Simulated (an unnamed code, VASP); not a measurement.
Two plane-wave programs on Si7Ge

```
Si Ge
1.0
     5.46797    0.00000    0.00000
     0.00000    5.33127    0.00000
     0.00000    0.00000    5.46797
Si Ge
7 1
Direct
  0.25243 0.25243 0.25243
  0.00000 0.50000 0.50000
  0.50000 0.50000 0.00000
  0.50000 0.00000 0.50000
  0.74757 0.25243 0.74757
  0.74757 0.74757 0.25243
  0.25243 0.74757 0.74757
  0.00000 0.00000 0.00000
```

Change from the starting cell: strain -0.0250 x Voigt [0, 1, 0, 0, 0, 0].

Alike in both runs: task single point; functional r2SCAN; k mesh 6 × 6 × 6; occupations gaussian, width 0.05 eV; no spin polarisation.

|  | VASP | unnamed code |
| --- | --- | --- |
| version | VASP 6.6.1 | unnamed code |
| potentials or method | VASP PAW PBE potentials, release 64 (Si, Ge_d) | scalar-relativistic, plane waves, PAW |
| plane-wave cutoff (eV) | 520 | 500 |
| valence electrons in the cell | 42 | 42 |

|  | VASP | unnamed code | unnamed code less VASP |
| --- | --- | --- | --- |
| gap on the k mesh at the Fermi level (eV) | 0.40 | 0.39 | -0.011 |
| least direct gap on the mesh (eV) | 0.40 | 0.39 | -0.011 |
| pressure (GPa) | 2.3 | 2.5 | +0.19 |
| traceless stress, the component that is largest in VASP (GPa) | 1.70 | 1.69 | -0.013 |
| rms of the force components (eV/Å) | 0.008 | 0.004 | -0.0046 |

VASP's potentials were made for PBE, not for r2SCAN. Atom by atom the forces differ by 0.007 eV/Å (rms over components).

Time and hardware:

- unnamed code: 12 s of wall time on 2 threads of a virtual AMD Turin (Zen 5), started by `dft run input.yaml --threads 2 --pin off --max-ram 5120MiB --backend cpu --events-out ev --progress --plain --runs-dir out`.

Each time is that of a single run on a shared host, so it is rough. A time includes anything else that the run computed. The unnamed code was a development build. These times show the scale of the cost.
